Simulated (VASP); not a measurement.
# YAl4Ge4 in VASP: single point with LDA

Aim: the single point of YAl4Ge4 with LDA.

Program: VASP 6.6.1. These are calculated values, not measurements. Logs are shortened: lines on timing, memory, paths and dates and some standing lists are left out, and cuts for length are marked.

### 1 The cell of the first run

The cell holds a slab with vacuum, 9 atoms: a = 4.205 Å, b = 4.205 Å, c = 27.951 Å, α = 90.00°, β = 90.00°, γ = 120.00°.

### 2 Single point, LDA

The input, INCAR:

```
SYSTEM = YAl4Ge4
PREC = Accurate ; ENCUT = 410
EDIFF = 1E-6 ; ISMEAR = 0
SIGMA = 0.1 ; LREAL = .FALSE.
LASPH = .TRUE. ; NELM = 120
ALGO = Normal ; ISIF = 2
LWAVE = .FALSE. ; LCHARG = .FALSE.
LDIPOL = .TRUE. ; IDIPOL = 3
DIPOL = 0.5 0.5 0.501 ; NBANDS = 50
GGA_COMPAT = .FALSE. ; NELMDL = -8
```

The input, KPOINTS:

```
Automatic mesh
0
G
  9 9 1
  0 0 0
```

The input, POSCAR:

```
YAl4Ge4
1.0
    4.2050013754      0.0000000000      0.0000000000
   -2.1025006877      3.6416380140      0.0000000000
    0.0000000000      0.0000000000     27.9506943617
Ge Al Y
4 4 1
Direct
    0.3333333333      0.6666666667      0.3219955785
    0.6666666667      0.3333333333      0.4383323795
    0.3333333333      0.6666666667      0.5571724592
    0.6666666667      0.3333333333      0.6797206322
    0.6666666667      0.3333333333      0.3461305487
    0.3333333333      0.6666666667      0.4141974093
    0.6666666667      0.3333333333      0.5891491346
    0.3333333333      0.6666666667      0.6598476500
    0.0000000000      0.0000000000      0.5002909101
```

Potentials or basis: VASP PAW LDA potentials, release 64 (Ge_d, Al, Y_sv).

Command:

```sh
$ cat potpaw_LDA.64/Ge_d/POTCAR potpaw_LDA.64/Al/POTCAR potpaw_LDA.64/Y_sv/POTCAR > POTCAR
$ mpirun -np 1 vasp_std > vasp.out
```

OUTCAR:

```text
SYSTEM = YAl4Ge4
   PREC = Accurate
   ENCUT = 410
   EDIFF = 1E-6
   ISMEAR = 0
   LREAL = .FALSE.
   LASPH = .TRUE.
   NELM = 120
   ISIF = 2
   NELMDL = -8

 ion  position               nearest neighbor table
   1  0.333  0.667  0.322-   5 2.52   5 2.52   5 2.52   6 2.58
   2  0.667  0.333  0.438-   6 2.52   6 2.52   6 2.52   5 2.58   9 2.98   9 2.98   9 2.98
   3  0.333  0.667  0.557-   7 2.59   7 2.59   7 2.59   8 2.87   9 2.90   9 2.90   9 2.90
   4  0.667  0.333  0.680-   8 2.49   8 2.49   8 2.49   7 2.53
   5  0.667  0.333  0.346-   1 2.52   1 2.52   1 2.52   2 2.58   6 3.08   6 3.08   6 3.08
   6  0.333  0.667  0.414-   2 2.52   2 2.52   2 2.52   1 2.58   5 3.08   5 3.08   5 3.08   9 3.42
                             9 3.42   9 3.42
   7  0.667  0.333  0.589-   4 2.53   3 2.59   3 2.59   3 2.59   8 3.13   8 3.13   8 3.13   9 3.47
                             9 3.47   9 3.47
   8  0.333  0.667  0.660-   4 2.49   4 2.49   4 2.49   3 2.87   7 3.13   7 3.13   7 3.13
   9  0.000  0.000  0.500-   3 2.90   3 2.90   3 2.90   2 2.98   2 2.98   2 2.98   6 3.42   6 3.42
                             6 3.42   7 3.47   7 3.47   7 3.47

  LATTYP: Found a hexagonal cell.
 ALAT       =     4.2050013754
 C/A-ratio  =     6.6470119428

  Lattice vectors:

 A1 = (   4.2050013754,   0.0000000000,   0.0000000000)
 A2 = (  -2.1025006877,   3.6416380140,   0.0000000000)
 A3 = (   0.0000000000,   0.0000000000,  27.9506943617)

Analysis of symmetry for initial positions (statically):
=====================================================================
 Subroutine PRICEL returns:
 Original cell was already a primitive cell.

 Routine SETGRP: Setting up the symmetry group for a
 hexagonal supercell.

 Subroutine GETGRP returns: Found  6 space group operations
 (whereof  6 operations were pure point group operations)
 out of a pool of 24 trial point group operations.

The static configuration has the point symmetry C_3v.

Analysis of symmetry for dynamics (positions and initial velocities):
=====================================================================
 Subroutine PRICEL returns:
 Original cell was already a primitive cell.

 Routine SETGRP: Setting up the symmetry group for a
 hexagonal supercell.

 Subroutine GETGRP returns: Found  6 space group operations
 (whereof  6 operations were pure point group operations)
 out of a pool of 24 trial point group operations.

The dynamic configuration has the point symmetry C_3v.

 Subroutine INISYM returns: Found  6 space group operations
 (whereof  6 operations are pure point group operations),
 and found     1 'primitive' translations

----------------------------------------------------------------------------------------

                                     Primitive cell

  volume of cell :     428.0116

  direct lattice vectors                    reciprocal lattice vectors
     4.205001375  0.000000000  0.000000000     0.237812051  0.137300851  0.000000000
    -2.102500688  3.641638014  0.000000000     0.000000000  0.274601703  0.000000000
     0.000000000  0.000000000 27.950694362     0.000000000  0.000000000  0.035777286

  length of vectors
     4.205001375  4.205001375 27.950694362     0.274601703  0.274601703  0.035777286

  position of ions in fractional coordinates (direct lattice)
     0.333333333  0.666666667  0.321995579
     0.666666667  0.333333333  0.438332379
     0.333333333  0.666666667  0.557172459
     0.666666667  0.333333333  0.679720632
     0.666666667  0.333333333  0.346130549
     0.333333333  0.666666667  0.414197409
     0.666666667  0.333333333  0.589149135
     0.333333333  0.666666667  0.659847650
     0.000000000  0.000000000  0.500290910

  ion indices of the primitive-cell ions
   primitive index   ion index
                 1           1
                 2           2
                 3           3
                 4           4
                 5           5
                 6           6
                 7           7
                 8           8
                 9           9

----------------------------------------------------------------------------------------

 KPOINTS: Automatic mesh

Automatic generation of k-mesh.
 Grid dimensions read from file:
 generate k-points for:    9    9    1

 Generating k-lattice:

  Cartesian coordinates                     Fractional coordinates (reciprocal lattice)
     0.026423561  0.015255650  0.000000000     0.111111111  0.000000000  0.000000000
     0.000000000  0.030511300  0.000000000     0.000000000  0.111111111  0.000000000
     0.000000000  0.000000000  0.035777286     0.000000000  0.000000000  1.000000000

  Length of vectors
     0.030511300  0.030511300  0.035777286

  Shift w.r.t. Gamma in fractional coordinates (k-lattice)
     0.000000000  0.000000000  0.000000000

 Subroutine IBZKPT returns following result:
 ===========================================

 Found     12 irreducible k-points:

 Following reciprocal coordinates:
            Coordinates               Weight
  0.000000  0.000000  0.000000      1.000000
  0.111111  0.000000  0.000000      6.000000
  0.222222  0.000000  0.000000      6.000000
  0.333333  0.000000  0.000000      6.000000
  0.444444  0.000000  0.000000      6.000000
  0.111111  0.111111  0.000000      6.000000
  0.222222  0.111111  0.000000     12.000000
  0.333333  0.111111  0.000000     12.000000
  0.444444  0.111111  0.000000      6.000000
  0.222222  0.222222  0.000000      6.000000
  0.333333  0.222222  0.000000     12.000000
  0.333333  0.333333  0.000000      2.000000
   k-points           NKPTS =     12   k-points in BZ     NKDIM =     12   number of bands    NBANDS=     50
   number of dos      NEDOS =    301   number of ions     NIONS =      9
   total plane-waves  NPLWV = 150528
   dimension x,y,z NGX =    28 NGY =   28 NGZ =  192
   dimension x,y,z NGXF=    56 NGYF=   56 NGZF=  384
   ions per type =               4   4   1
   NGX,Y,Z   is equivalent  to a cutoff of  11.07, 11.07, 11.42 a.u.
   NGXF,Y,Z  is equivalent  to a cutoff of  22.14, 22.14, 22.84 a.u.
 SYSTEM =  YAl4Ge4
   PREC   = accura    normal or accurate (medium, high low for compatibility)
   ISTART =      0    job   : 0-new  1-cont  2-samecut
   ICHARG =      2    charge: 1-file 2-atom 10-const
   ISPIN  =      1    spin polarized calculation?
   LNONCOLLINEAR =      F non collinear calculations
   LSORBIT =      F    spin-orbit coupling
   LASPH  =      T    aspherical Exc in radial PAW
   ENCUT  =  410.0 eV  30.13 Ry    5.49 a.u.   6.94  6.94 46.15*2*pi/ulx,y,z
   NELM   =    120;   NELMIN=  2; NELMDL= -8     # of ELM steps
   EDIFF  = 0.1E-05   stopping-criterion for ELM
   LREAL  =      F    real-space projection
   EDIFFG = 0.1E-04   stopping-criterion for IOM
   NSW    =      0    number of steps for IOM
   IBRION =     -1    ionic relax: 0-MD 1-quasi-New 2-CG
   NFREE  =      0    steps in history (QN), initial steepest desc. (CG)
   ISIF   =      2    stress and relaxation
   ISYM   =      2    0-nonsym 1-usesym 2-fastsym
   POTIM  = 0.5000    time-step for ionic-motion
   TEBEG  =    0.0;   TEEND  =   0.0 temperature during run
   PSTRESS=    0.0 pullay stress
   NELECT =      79.0000    total number of electrons
   NUPDOWN=      -1.0000    fix difference up-down
   EMIN   =  10.00;   EMAX   =-10.00  energy-range for DOS
   EFERMI =   0.00;   METHOD = LEGACY
   ISMEAR =     0;   SIGMA  =   0.10  broadening in eV -4-tet -1-fermi 0-gaus
   EFERMI_NEDOS =   21; number of points for ismear=-14 and -15
   IALGO  =     38    algorithm
   IMIX   =      4    mixing-type and parameters
     AMIX     =   0.40;   BMIX     =  1.00
     AMIX_MAG =   1.60;   BMIX_MAG =  1.00
  volume/ion in A,a.u.               =      47.56       320.93
  Fermi-wavevector in a.u.,A,eV,Ry     =   0.932106  1.761425 11.821038  0.868822
  Thomas-Fermi vector in A             =   2.058669
   LORBIT       =      0    0 simple, 1 ext, 2 COOP (PROOUT), +10 PAW based schemes
   GGA     = CA    functional components
   LHFCALC =     F    Hartree Fock is set to
   AEXX    =    0.0000 exact exchange contribution
   IVDW    =     0    specifies the selected vdW correction
   LEPSILON=     F    determine dielectric tensor
   LRPA    =     F    only Hartree local field effects (RPA)
 non-spin polarized calculation
 Gauss-broadening in eV      SIGMA  =   0.10
  energy-cutoff  :      410.00
  volume of cell :      428.01
 maximum number of plane-waves:      8090
 NGX is ok and might be reduce to    28
   NGX = 13   NGY = 13   NGZ = 93

 dipolmoment           0.000000      0.000000      0.018423 electrons x Angstroem

 number of electron      78.9999941 magnetization

 dipolmoment           0.000000      0.000000     -0.011601 electrons x Angstroem

 Free energy of the ion-electron system (eV)
  ---------------------------------------------------
  ext. energy  EPLUGINS =         0.00000000
  ---------------------------------------------------
  free energy    TOTEN  =       -45.44509703 eV

  energy without entropy =      -45.42290598  energy(sigma->0) =      -45.43400150

 E-fermi :  -0.7782     XC(G=0):  -5.0079

 val. band max:       -0.8042225794   @ k =   0.2222   0.1111   0.0000
 cond. band min:      -0.7143193874   @ k =   0.2222   0.0000   0.0000
 fundamental gap:      0.0899031920
 Fermi energy:        -0.7781502303

 k-point     1 :       0.0000    0.0000    0.0000
  band No.  band energies     occupation
      1     -43.1096      2.00000
      2     -24.9372      2.00000
      3     -24.9372      2.00000
      4     -24.9225      2.00000
      5     -24.9021      2.00000
      6     -24.9021      2.00000
[... 42 lines left out ...]
     49       2.3657      0.00000
     50       2.4745      0.00000

 k-point     2 :       0.1111    0.0000    0.0000
  band No.  band energies     occupation
      1     -43.1089      2.00000
      2     -24.9372      2.00000
      3     -24.9368      2.00000
      4     -24.9221      2.00000
      5     -24.9024      2.00000
      6     -24.9022      2.00000
[... 42 lines left out ...]
     49       2.7135      0.00000
     50       2.8336      0.00000

 k-point     3 :       0.2222    0.0000    0.0000
  band No.  band energies     occupation
      1     -43.1071      2.00000
      2     -24.9372      2.00000
      3     -24.9358      2.00000
      4     -24.9211      2.00000
      5     -24.9030      2.00000
      6     -24.9021      2.00000
[... 42 lines left out ...]
     49       3.0031      0.00000
     50       3.6272      0.00000

 k-point     4 :       0.3333    0.0000    0.0000
  band No.  band energies     occupation
      1     -43.1051      2.00000
      2     -24.9374      2.00000
      3     -24.9346      2.00000
      4     -24.9199      2.00000
      5     -24.9036      2.00000
      6     -24.9019      2.00000
[... 363 lines left out ...]
 k-point    11 :       0.3333    0.2222    0.0000
  band No.  band energies     occupation
      1     -43.1031      2.00000
      2     -24.9364      2.00000
      3     -24.9343      2.00000
      4     -24.9190      2.00000
      5     -24.9041      2.00000
      6     -24.9017      2.00000
[... 42 lines left out ...]
     49       3.4076      0.00000
     50       3.7030      0.00000

 k-point    12 :       0.3333    0.3333    0.0000
  band No.  band energies     occupation
      1     -43.1028      2.00000
      2     -24.9355      2.00000
      3     -24.9349      2.00000
      4     -24.9189      2.00000
      5     -24.9042      2.00000
      6     -24.9017      2.00000
[... 42 lines left out ...]
     49       3.6624      0.00000
     50       4.3858      0.00000

------------------------ aborting loop because EDIFF is reached ----------------------------------------

 vacuum level on the upper side and lower side of the slab       (xc-potential included)        -0.205        -0.071

  FORCE on cell =-STRESS in cart. coord.  units (eV):
  Direction    XX          YY          ZZ          XY          YZ          ZX
  --------------------------------------------------------------------------------------
  -------------------------------------------------------------------------------------
  Total       -5.6956847     -5.6956847      1.4394407      0.0000000      0.0000000      0.0000000
  in kB      -21.3206777    -21.3206777      5.3882636      0.0000000      0.0000000      0.0000000
  external PRESSURE =     -12.4176972 kB  Pullay stress =       0.0000000 kB

 VOLUME and BASIS-vectors are now :
 -----------------------------------------------------------------------------
  energy-cutoff  :      410.00
  volume of cell :      428.01
      direct lattice vectors                 reciprocal lattice vectors
     4.205001375  0.000000000  0.000000000     0.237812051  0.137300851  0.000000000
    -2.102500688  3.641638014  0.000000000     0.000000000  0.274601703  0.000000000
     0.000000000  0.000000000 27.950694362     0.000000000  0.000000000  0.035777286

 POSITION                                       TOTAL-FORCE (eV/Angst)
 -----------------------------------------------------------------------------------
     -0.00000      2.42776      9.00000         0.000000     -0.000000      0.054511
      2.10250      1.21388     12.25169        -0.000000      0.000000      0.940824
     -0.00000      2.42776     15.57336        -0.000000      0.000000      0.002352
      2.10250      1.21388     18.99866         0.000000      0.000000      0.022526
      2.10250      1.21388      9.67459        -0.000000      0.000000     -0.591542
     -0.00000      2.42776     11.57711        -0.000000      0.000000     -0.404015
      2.10250      1.21388     16.46713        -0.000000      0.000000     -0.039016
     -0.00000      2.42776     18.44320         0.000000     -0.000000      0.008614
      0.00000      0.00000     13.98348        -0.000000      0.000000      0.005747
 -----------------------------------------------------------------------------------
    total drift:                                0.000000      0.000000     -0.000160

  FREE ENERGIE OF THE ION-ELECTRON SYSTEM (eV)
  ---------------------------------------------------
  free  energy   TOTEN  =       -45.4450970296 eV

  energy  without entropy=      -45.4229059791  energy(sigma->0) =      -45.43400150

 vacuum level on the upper side and lower side of the slab         4.364         4.502
```

Run time: 7 min. Hardware: 1 thread of Intel Xeon 8481C, shared host; peak memory 0.4 GiB.

What came out:

```
Free energy            : -45.4451 eV
Largest force          : 0.941 eV/Å
Band gap on the k mesh : zero (an odd number of electrons rules out a gap without spin polarisation)
```

Forces on the atoms (eV/Å):
```
Ge   0.000  0.000  0.055
Ge   0.000  0.000  0.941
Ge   0.000  0.000  0.002
Ge   0.000  0.000  0.023
Al   0.000  0.000 -0.592
Al   0.000  0.000 -0.404
Al   0.000  0.000 -0.039
Al   0.000  0.000  0.009
Y    0.000  0.000  0.006
```

Caveat: an odd number of electrons without spin polarisation forces a metal; a magnetic or distorted state may lie lower.

The gap in the log of VASP goes by the Fermi energy; the results here count the filled bands.